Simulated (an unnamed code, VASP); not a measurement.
**Cr: VASP beside the unnamed code**

Contents of INCAR:

```
PREC = Accurate
ENCUT = 500
EDIFF = 1E-6
ISMEAR = -1
SIGMA = 0.05
LREAL = F
LASPH = T
NELM = 200
ALGO = Normal
ISIF = 2
LWAVE = F
LCHARG = F
ISPIN = 2
MAGMOM = -0.002 0.102 0.102
LORBIT = 11
LMAXMIX = 4
GGA = RP
NBANDS = 29
GGA_COMPAT = F
```

File KPOINTS:

```
regular mesh
0
Gamma
  10 10 15
```

POSCAR

```
Cr
1.0
    4.2048748069      0.0000000000      0.0000000000
   -2.1024374034      3.6415284025      0.0000000000
    0.0000000000      0.0000000000      2.2742418908
Cr
3
Direct
    1.0000000000      1.0000000000      0.0000000000
    0.3333333333      0.6666666667      0.5000000000
    0.6666666667      0.3333333333      0.5000000000
```

Input for the unnamed code:

```yaml
crystal:
  lattice:
    - [4.2048748069, 0.0, 0.0]
    - [-2.1024374034, 3.6415284025, 0.0]
    - [0.0, 0.0, 2.2742418908]
  atoms:
    - { symbol: Cr, position: [1.0, 1.0, 0.0], spin: -0.002 }
    - { symbol: Cr, position: [0.3333333333, 0.6666666667, 0.5], spin: 0.102 }
    - { symbol: Cr, position: [0.6666666667, 0.3333333333, 0.5], spin: 0.102 }
hamiltonian:
  xc: rpbe
  pseudopotentials:
    kind: paw
    paw:
      Cr: "pseudopotentials/Cr.paw"
basis:
  ecutwfc: 420
  fft_grid_basis: typed
kpoints:
  mp_grid: { grid: [10, 10, 15], shift: [0, 0, 0] }
magnetization:
  spin_polarized: true
scf:
  occupations: { method: fermi_dirac, width: 0.05 }
  lower_state_search: "off"
output:
  stress: true
```

Alike in both runs: task single point; functional RPBE; k mesh 10 × 10 × 15; occupations fermi-dirac, width 0.05 eV; collinear spin.

|  | VASP | unnamed code |
| --- | --- | --- |
| version | VASP 6.6.1 | unnamed code |
| potentials or method | VASP PAW PBE potentials, release 64 (Cr_pv) | plane waves (420 eV) with PAW, scalar-relativistic |
| plane-wave cutoff (eV) | 500 | 420 |
| valence electrons in the cell | 36 | 42 |

```tsv
	VASP	unnamed code	unnamed code less VASP
pressure (GPa)	9.6	10.1	+0.42
traceless stress, the component that is largest in VASP (GPa)	1.27	1.26	-0.017
net moment per atom (μB)	0.04	0.00	-0.037
size of the moment on the site where the two differ most (μB)	0.05	0.00	-0.054
```

VASP's potentials were made for PBE, not for RPBE. Site moments also hang on the region over which each program counts them. VASP's potentials hold 36 valence electrons a cell and the unnamed code's 42, so a difference there can come from the potentials and not from the codes. The unnamed code's warnings: seeded moment not kept.

How long it took:

- unnamed code: 18 s of wall time on 2 threads of an Arm Neoverse V1.

Each run was timed once on a shared host, so it is rough. A run may also have computed things that aren't shown. The unnamed code was a development build. These times show the scale of the cost.
